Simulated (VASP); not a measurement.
# PaTe (Pm-3m) in VASP: single point with PBE

Aim: the single point of PaTe with PBE.

Program: VASP 6.6.1. These are calculated values, not measurements. Logs are shortened: lines on timing, memory, paths and dates and some standing lists are left out, and cuts for length are marked.

**1. The cell of the first run**

Symmetry: Pm-3m, No. 221, cubic system. Conventional cell: a = 3.736 Å, b = 3.736 Å, c = 3.736 Å, α = 90.00°, β = 90.00°, γ = 90.00°. Pa (site symmetry m-3m) has 8 Te at 3.24 Å and 6 Pa at 3.74 Å within 4.3 Å. Te (site symmetry m-3m) has 8 Pa at 3.24 Å and 6 Te at 3.74 Å within 4.3 Å.

**2. Single point, PBE, collinear spin**

File POSCAR:

```
PaTe
1.0
    3.7364552282      0.0000000000      0.0000000000
    0.0000000000      3.7364552282      0.0000000000
    0.0000000000      0.0000000000      3.7364552282
Pa Te
1 1
Direct
    0.0000000000      0.0000000000      0.0000000000
    0.5000000000      0.5000000000      0.5000000000
```

File INCAR.step1:

```
ALGO = Normal ; EDIFF = 1E-6
ENCUT = 400 ; GGA = PE
GGA_COMPAT = False ; ISIF = 2
ISMEAR = 0 ; ISPIN = 2
LASPH = True ; LCHARG = True
LMAXMIX = 6 ; LORBIT = 11
LREAL = False ; LWAVE = False
MAGMOM = 0.92 0 ; NBANDS = 20
NEDOS = 2001 ; NELM = 200
PREC = Accurate ; SIGMA = 0.05
```

File KPOINTS.step1:

```
k-points
0
Gamma
  10 10 10
```

File INCAR.step2:

```
ALGO = Normal ; EDIFF = 1E-6
ENCUT = 400 ; GGA = PE
GGA_COMPAT = False ; ICHARG = 11
ISIF = 2 ; ISMEAR = -5
ISPIN = 2 ; LASPH = True
LCHARG = False ; LMAXMIX = 6
LORBIT = 10 ; LREAL = False
LWAVE = False ; MAGMOM = 0.92 0
NBANDS = 20 ; NEDOS = 1001
NELM = 200 ; PREC = Accurate
SIGMA = 0.05
```

File KPOINTS.step2:

```
k-points
0
Gamma
  15 15 15
```

Potentials or basis: VASP PAW PBE potentials, release 64 (Pa, Te).

The run is started by

```
cat potpaw_PBE.64/Pa/POTCAR potpaw_PBE.64/Te/POTCAR > POTCAR
cp INCAR.step1 INCAR
cp KPOINTS.step1 KPOINTS
mpirun -np 1 vasp_std > vasp.out
cp INCAR.step2 INCAR
cp KPOINTS.step2 KPOINTS
mpirun -np 1 vasp_std > vasp.out
```

OUTCAR:

```text
EDIFF = 1E-6
   ENCUT = 400
   GGA = PE
   ICHARG = 11
   ISIF = 2
   ISMEAR = -5
   ISPIN = 2
   LASPH = True
   LORBIT = 10
   LREAL = False
   NELM = 200
   PREC = Accurate

 ion  position               nearest neighbor table
   1  0.000  0.000  0.000-   2 3.24   2 3.24   2 3.24   2 3.24   2 3.24   2 3.24   2 3.24   2 3.24

   2  0.500  0.500  0.500-   1 3.24   1 3.24   1 3.24   1 3.24   1 3.24   1 3.24   1 3.24   1 3.24

  LATTYP: Found a simple cubic cell.
 ALAT       =     3.7364552282

  Lattice vectors:

 A1 = (   3.7364552282,   0.0000000000,   0.0000000000)
 A2 = (   0.0000000000,   3.7364552282,   0.0000000000)
 A3 = (   0.0000000000,   0.0000000000,   3.7364552282)

Analysis of symmetry for initial positions (statically):
=====================================================================
 Subroutine PRICEL returns:
 Original cell was already a primitive cell.

 Routine SETGRP: Setting up the symmetry group for a
 simple cubic supercell.

 Subroutine GETGRP returns: Found 48 space group operations
 (whereof 48 operations were pure point group operations)
 out of a pool of 48 trial point group operations.

The static configuration has the point symmetry O_h .

Analysis of symmetry for dynamics (positions and initial velocities):
=====================================================================
 Subroutine PRICEL returns:
 Original cell was already a primitive cell.

 Routine SETGRP: Setting up the symmetry group for a
 simple cubic supercell.

 Subroutine GETGRP returns: Found 48 space group operations
 (whereof 48 operations were pure point group operations)
 out of a pool of 48 trial point group operations.

The dynamic configuration has the point symmetry O_h .

Analysis of structural, dynamic, and magnetic symmetry:
=====================================================================
 Subroutine PRICEL returns:
 Original cell was already a primitive cell.

 Routine SETGRP: Setting up the symmetry group for a
 simple cubic supercell.

 Subroutine GETGRP returns: Found 48 space group operations
 (whereof 48 operations were pure point group operations)
 out of a pool of 48 trial point group operations.

The overall configuration has the point symmetry O_h .

 Subroutine INISYM returns: Found 48 space group operations
[... 117 lines left out ...]
   IMIX   =      4    mixing-type and parameters
     AMIX     =   0.40;   BMIX     =  1.00
     AMIX_MAG =   1.60;   BMIX_MAG =  1.00
  volume/ion in A,a.u.               =      26.08       176.01
  Fermi-wavevector in a.u.,A,eV,Ry     =   1.169139  2.209353 18.597622  1.366887
  Thomas-Fermi vector in A             =   2.305616
   LORBIT       =     10    0 simple, 1 ext, 2 COOP (PROOUT), +10 PAW based schemes
   GGA     = PE    functional components
   LHFCALC =     F    Hartree Fock is set to
   AEXX    =    0.0000 exact exchange contribution
   IVDW    =     0    specifies the selected vdW correction
   LEPSILON=     F    determine dielectric tensor
   LRPA    =     F    only Hartree local field effects (RPA)
 spin polarized calculation
 Fermi weights with tetrahedron method with Bloechl corrections
  energy-cutoff  :      400.00
  volume of cell :       52.17
 maximum number of plane-waves:       962

 number of electron      18.9999998 magnetization       1.0470959

 Free energy of the ion-electron system (eV)
  ---------------------------------------------------
  ext. energy  EPLUGINS =         0.00000000
  ---------------------------------------------------
  free energy    TOTEN  =       -13.80407113 eV

  energy without entropy =      -13.80407113  energy(sigma->0) =      -13.80407113

 E-fermi :  11.3914     XC(G=0): -11.2077

 val. band max:       11.4018994830   @ k =   0.4000   0.2000   0.2000
 cond. band min:      11.3626192082   @ k =   0.4000   0.0000   0.0000
 fundamental gap:     -0.0392802748
 Fermi energy:        11.3914207367

 spin component 1

 k-point     1 :       0.0000    0.0000    0.0000
  band No.  band energies     occupation
      1     -31.2421      1.00000
      2      -7.3896      1.00000
      3      -7.3896      1.00000
      4      -7.3896      1.00000
      5      -1.9583      1.00000
      6       9.1284      1.00000
[... 541 lines left out ...]
     19      14.9664      0.00000
     20      16.4636      0.00000

 [... further k-points ...]

 spin component 2

 k-point     1 :       0.0000    0.0000    0.0000
  band No.  band energies     occupation
      1     -30.7538      1.00000
      2      -7.0162      1.00000
      3      -7.0162      1.00000
      4      -7.0162      1.00000
      5      -1.9264      1.00000
      6       9.4956      1.00000
[... 541 lines left out ...]
     19      15.3388      0.00000
     20      16.6561      0.00000

 [... further k-points ...]

------------------------ aborting loop because EDIFF is reached ----------------------------------------

  FORCE on cell =-STRESS in cart. coord.  units (eV):
  Direction    XX          YY          ZZ          XY          YZ          ZX
  --------------------------------------------------------------------------------------
  -------------------------------------------------------------------------------------
  Total       -0.3214149     -0.3214149     -0.3214149     -0.0000000      0.0000000     -0.0000000
  in kB       -9.8718194     -9.8718194     -9.8718194     -0.0000000      0.0000000     -0.0000000
  external PRESSURE =      -9.8718194 kB  Pullay stress =       0.0000000 kB

 VOLUME and BASIS-vectors are now :
 -----------------------------------------------------------------------------
  energy-cutoff  :      400.00
  volume of cell :       52.17
      direct lattice vectors                 reciprocal lattice vectors
     3.736455228  0.000000000  0.000000000     0.267633342  0.000000000  0.000000000
     0.000000000  3.736455228  0.000000000     0.000000000  0.267633342  0.000000000
     0.000000000  0.000000000  3.736455228     0.000000000  0.000000000  0.267633342

 POSITION                                       TOTAL-FORCE (eV/Angst)
 -----------------------------------------------------------------------------------
      0.00000      0.00000      0.00000         0.000000      0.000000      0.000000
      1.86823      1.86823      1.86823         0.000000      0.000000      0.000000
 -----------------------------------------------------------------------------------
    total drift:                               -0.000000      0.000000      0.000000

  FREE ENERGIE OF THE ION-ELECTRON SYSTEM (eV)
  ---------------------------------------------------
  free  energy   TOTEN  =       -13.8040711277 eV

  energy  without entropy=      -13.8040711277  energy(sigma->0) =      -13.80407113

 total charge

# of ion       s       p       d       f       tot
--------------------------------------------------
    1        2.154   5.832   1.283   1.318  10.587
    2        1.337   2.066   0.070   0.000   3.472
--------------------------------------------------
tot          3.491   7.897   1.352   1.318  14.059

 magnetization (x)

# of ion       s       p       d       f       tot
--------------------------------------------------
    1        0.022   0.021   0.091   0.720   0.854
    2       -0.003  -0.030   0.008   0.000  -0.026
--------------------------------------------------
tot          0.019  -0.010   0.098   0.720   0.828
```

It took 3.4 min on 1 thread of Intel Xeon 8259CL, shared host; peak memory 0.27 GiB.

Results:

* Net moment: 1.05 μB per cell
* Site moments: Pa +0.85; Te -0.03 μB
* Valence electrons inside the program's atomic spheres: Pa 10.59; Te 3.47

Caveat: spin-orbit coupling is left out, which moves the levels of the heavy elements.
